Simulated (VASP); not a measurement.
# Ir (Fm-3m) in VASP: notebook, part 2 of 2

VASP 6.6.1. Earlier steps stand in the parts before.

## (4) Single point, PBE0

This run uses another cell than the first one, of 13.22 Å³/atom.

The input, POSCAR:

```
Ir
1.0
    0.0000000000      1.8764951499      1.8764951499
    1.8764951499      0.0000000000      1.8764951499
    1.8764951499      1.8764951499      0.0000000000
Ir
1
Direct
    0.0000000000      0.0000000000      0.0000000000
```

The input, INCAR.step1:

```
PREC = Accurate
ENCUT = 420
EDIFF = 1E-5
ISMEAR = -1
SIGMA = 0.05
LREAL = F
LASPH = T
NELM = 120
ALGO = Normal
ISIF = 2
LWAVE = T
GGA = PE
NBANDS = 14
GGA_COMPAT = F
```

The input, INCAR.step2:

```
PREC = Accurate
ENCUT = 420
EDIFF = 1E-6
ISMEAR = -1
SIGMA = 0.05
LREAL = F
LASPH = T
NELM = 120
ALGO = Normal
ISIF = 2
LWAVE = F
LCHARG = T
GGA = PE
LHFCALC = T
AEXX = 0.25
PRECFOCK = Normal
LELF = T
LVHAR = T
ISTART = 1
NBANDS = 14
GGA_COMPAT = F
```

The input, KPOINTS:

```
regular mesh
0
Gamma
  8 8 8
```

Potentials or basis: VASP PAW PBE potentials, release 64 (Ir_sv_GW).

The run is started by

```sh
$ cat potpaw_PBE.64/Ir_sv_GW/POTCAR > POTCAR
$ cp INCAR.step1 INCAR
$ mpirun -np 1 vasp_std > vasp.out
$ cp INCAR.step2 INCAR
$ mpirun -np 1 vasp_std > vasp.out
```

OUTCAR:

```text
PREC = Accurate
   ENCUT = 420
   EDIFF = 1E-6
   ISMEAR = -1
   LREAL = F
   LASPH = T
   NELM = 120
   ISIF = 2
   GGA = PE
   LHFCALC = T
   AEXX = 0.25
   PRECFOCK = Normal
   ISTART = 1

 ion  position               nearest neighbor table
   1  0.000  0.000  0.000-

  LATTYP: Found a face centered cubic cell.
 ALAT       =     3.7529902998

  Lattice vectors:

 A1 = (   0.0000000000,   1.8764951499,   1.8764951499)
 A2 = (   1.8764951499,   0.0000000000,   1.8764951499)
 A3 = (   1.8764951499,   1.8764951499,   0.0000000000)

Analysis of symmetry for initial positions (statically):
=====================================================================
 Subroutine PRICEL returns:
 Original cell was already a primitive cell.

 Routine SETGRP: Setting up the symmetry group for a
 face centered cubic supercell.

 Subroutine GETGRP returns: Found 48 space group operations
 (whereof 48 operations were pure point group operations)
 out of a pool of 48 trial point group operations.

The static configuration has the point symmetry O_h .

Analysis of symmetry for dynamics (positions and initial velocities):
=====================================================================
 Subroutine PRICEL returns:
 Original cell was already a primitive cell.

 Routine SETGRP: Setting up the symmetry group for a
 face centered cubic supercell.

 Subroutine GETGRP returns: Found 48 space group operations
 (whereof 48 operations were pure point group operations)
 out of a pool of 48 trial point group operations.

The dynamic configuration has the point symmetry O_h .

 Subroutine INISYM returns: Found 48 space group operations
 (whereof 48 operations are pure point group operations),
 and found     1 'primitive' translations

----------------------------------------------------------------------------------------
[... 124 lines left out ...]
   HFSCREEN=    0.0000 screening length (either q_TF or 0.3 A-1)
   HFSCREENC=   0.0000 screening length for correlation (either q_TF or 0.3 A-1)
   ENCUTFOCK=  -1.0 apply spherical cutoff to Coloumb kernel
   IVDW    =     0    specifies the selected vdW correction
   LEPSILON=     F    determine dielectric tensor
   LRPA    =     F    only Hartree local field effects (RPA)
 non-spin polarized calculation
  energy-cutoff  :      420.00
  volume of cell :       13.22
 maximum number of plane-waves:       273
 NGX is ok and might be reduce to    18

 number of electron      17.0000000 magnetization

 Free energy of the ion-electron system (eV)
  ---------------------------------------------------
  ext. energy  EPLUGINS =         0.00000000
  ---------------------------------------------------
  free energy    TOTEN  =        -9.86965794 eV

  energy without entropy =       -9.86670757  energy(sigma->0) =       -9.86818275

 E-fermi :  14.1814     XC(G=0): -11.7224

 val. band max:       13.7375931834   @ k =  -0.3750   0.1250   0.0000
 cond. band min:      14.2398979964   @ k =   0.3750   0.1250   0.0000
 fundamental gap:      0.5023048129
 Fermi energy:        14.1813554189

 k-point     1 :       0.0000    0.0000    0.0000
  band No.  band energies     occupation
      1     -84.0503      2.00000
      2     -39.0060      2.00000
      3     -39.0060      2.00000
      4     -39.0060      2.00000
      5       0.5018      2.00000
      6       8.5635      2.00000
      7       8.5635      2.00000
      8       8.5635      2.00000
      9      11.5542      2.00000
     10      11.5542      2.00000
     11      28.6254      0.00000
     12      34.8431      0.00000
     13      34.8431      0.00000
     14      34.8431      0.00000
[... 377 lines left out ...]
      1     -83.9225      2.00000
      2     -40.0324      2.00000
      3     -39.4882      2.00000
      4     -39.2774      2.00000
      5       5.4021      2.00000
      6       6.7397      2.00000
      7       9.0774      2.00000
      8      10.0185      2.00000
      9      15.0845      0.00000
     10      20.4984      0.00000
     11      22.6482      0.00000
     12      31.2357      0.00000
     13      32.2624      0.00000
     14      35.4776      0.00000

 [... further k-points ...]

------------------------ aborting loop because EDIFF is reached ----------------------------------------

  FORCE on cell =-STRESS in cart. coord.  units (eV):
  Direction    XX          YY          ZZ          XY          YZ          ZX
  --------------------------------------------------------------------------------------
  -------------------------------------------------------------------------------------
  Total        2.1472566      2.1472566      2.1472566      0.0000000      0.0000000      0.0000000
  in kB      260.3287808    260.3287808    260.3287808      0.0000000      0.0000000      0.0000000
  external PRESSURE =     260.3287808 kB  Pullay stress =       0.0000000 kB

 VOLUME and BASIS-vectors are now :
 -----------------------------------------------------------------------------
  energy-cutoff  :      420.00
  volume of cell :       13.22
      direct lattice vectors                 reciprocal lattice vectors
     0.000000000  1.876495150  1.876495150    -0.266454193  0.266454193  0.266454193
     1.876495150  0.000000000  1.876495150     0.266454193 -0.266454193  0.266454193
     1.876495150  1.876495150  0.000000000     0.266454193  0.266454193 -0.266454193

 POSITION                                       TOTAL-FORCE (eV/Angst)
 -----------------------------------------------------------------------------------
      0.00000      0.00000      0.00000        -0.000000      0.000000      0.000000
 -----------------------------------------------------------------------------------
    total drift:                               -0.000000     -0.000000     -0.000000

  FREE ENERGIE OF THE ION-ELECTRON SYSTEM (eV)
  ---------------------------------------------------
  free  energy   TOTEN  =        -9.8696579377 eV

  energy  without entropy=       -9.8667075678  energy(sigma->0) =       -9.86818275
```

Wall time 38 min (1 thread of Intel Xeon Platinum 8259CL at 2.50GHz (Skylake/Cascade Lake), shared host); peak memory 0.13 GiB.

What came out:

```yaml
Free_energy: -9.8697 eV
Pressure: 26.0 GPa
Band_gap_on_the_k_mesh: zero (an odd number of electrons rules out a gap without spin polarisation)
```

Caveat: the k points lie up to 0.36 Å⁻¹ apart, too coarse for converged energies and pressures of a metal; the PAW data sets were made with another functional, which shifts forces and pressure a little; spin-orbit coupling is left out, which moves the levels of the heavy elements.

## (5) Summary

```csv
task,level,potentials or basis,cell,k mesh,cutoff (eV),screening parameter,gap on the mesh (eV),pressure (GPa)
single point,HSE06,"VASP PAW PBE potentials, release 64 (Ir)","a = 2.709 Å, angles 60.0°, 1 atom",6 × 6 × 6,520,0.2079 1/Å,none,0.9
relaxation of cell and atoms,HSE06,"VASP PAW PBE potentials, release 64 (Ir)","relaxed from a = 2.709 Å, angles 60.0°, 1 atom",6 × 6 × 6,600,0.2079 1/Å,none,0.0
single point,PBE0,"VASP PAW PBE potentials, release 64 (Ir_sv_GW)","a = 2.654 Å, angles 60.0°, 1 atom",8 × 8 × 8,420,-,none,26.0
```

Alike in all rows: no spin polarisation; smearing fermi-dirac 0.05 eV.

Caveats: all runs use coarse meshes; the PAW data sets were made with another functional, which shifts forces and pressure a little; spin-orbit coupling is left out, which moves the levels of the heavy elements.

Absolute energies hang on the potentials; compare differences alone.

The gap in the log of VASP goes by the Fermi energy; the results here count the filled bands.